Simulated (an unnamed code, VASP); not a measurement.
## Zr3Si2 in VASP and in the unnamed code

```
CELL_PARAMETERS angstrom
7.01342 0.00000 0.00000
0.00000 7.01342 0.00000
0.00000 0.00000 3.62893
ATOMIC_POSITIONS crystal
Zr 0.17460 0.67460 0.50000
Zr 0.82540 0.32540 0.50000
Zr 0.32540 0.17460 0.50000
Zr 0.67460 0.82540 0.50000
Zr 0.00000 0.00000 0.00000
Zr 0.50000 0.50000 0.00000
Si 0.62230 0.12230 0.00000
Si 0.37770 0.87770 0.00000
Si 0.87770 0.62230 0.00000
Si 0.12230 0.37770 0.00000
```

Alike in both runs: functional LDA; k mesh 6 × 6 × 10; occupations fermi-dirac, width 0.15 eV; no spin polarisation.

The unnamed code relaxed the structure, and its values are those at the end. VASP's run is a single point on that final structure, the one shown.

|  | VASP | unnamed code |
| --- | --- | --- |
| version | VASP 6.6.1 | unnamed code |
| potentials or method | VASP PAW LDA potentials, release 64 (Zr_sv, Si) | scalar-relativistic, plane waves, PAW |
| plane-wave cutoff (eV) | 500 | 420 |
| valence electrons in the cell | 88 | 88 |

```csv
,VASP,unnamed code,unnamed code less VASP
gap on the k mesh at the Fermi level (eV),none,none,-
pressure (GPa),0.3,0.0,-0.26
rms of the force components (eV/Å),0.003,0.000,-0.0033
```

LDA's correlation is that of Perdew and Zunger in VASP and of Perdew and Wang (1992) in the unnamed code. A gap of «none» marks a metal or a gap that the smearing closes.

Run times:

|  | VASP | unnamed code |
| --- | --- | --- |
| wall time | not given | 45 s |
| run on | 1 core | 4 threads |
| processor | virtual AMD Turin | virtual AMD Turin (Zen 5) |
| launch command | `mpirun -np 1 vasp_std > vasp.out` | `dft run input.yaml --threads 4 --pin off --max-ram 12288MiB --backend cpu --events-out ev --progress --plain --runs-dir out` |

Each time is that of a single run on a shared host, so it is rough. The unnamed code's time covers its whole relaxation, of 6 steps. The unnamed code was a development build.
